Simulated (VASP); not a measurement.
Here is a VASP 6.6.1 calculation.

File INCAR:

```
SYSTEM = NaAt
PREC = Accurate ; ENCUT = 520
EDIFF = 1E-6 ; ISMEAR = 0
SIGMA = 0.05 ; LREAL = .FALSE.
LASPH = .TRUE. ; NELM = 60
ALGO = Normal ; ISIF = 2
LWAVE = .FALSE. ; LCHARG = .FALSE.
GGA = PE ; NBANDS = 14
```

File KPOINTS:

```
regular mesh
0
G
  6 6 6
  0 0 0
```

The input POSCAR:

```
NaAt
1.0
    0.0000000000      3.4573755255      3.4573755255
    3.4573755255      0.0000000000      3.4573755255
    3.4573755255      3.4573755255      0.0000000000
Na At
1 1
Direct
    0.5000000000      0.5000000000      0.5000000000
    0.0000000000      0.0000000000      0.0000000000
```

Potentials or basis: VASP PAW PBE potentials, release 64 (Na_pv, At).

Launch:

```bash
$ cat potpaw_PBE.64/Na_pv/POTCAR potpaw_PBE.64/At/POTCAR > POTCAR
$ mpirun -np 1 vasp_std > vasp.out
```

(1) Predict the band gap on the k mesh.

(2) Estimate the pressure.

Results:

(1) 2.34 eV.

(2) -0.9 GPa.

Caveat: spin-orbit coupling is left out, which moves the levels of the heavy elements.

The PBE single point behind this (2 atoms in its input) took 12 s on one MPI rank of Intel Xeon 6975P-C (Granite Rapids). The host was shared, so the time is rough.
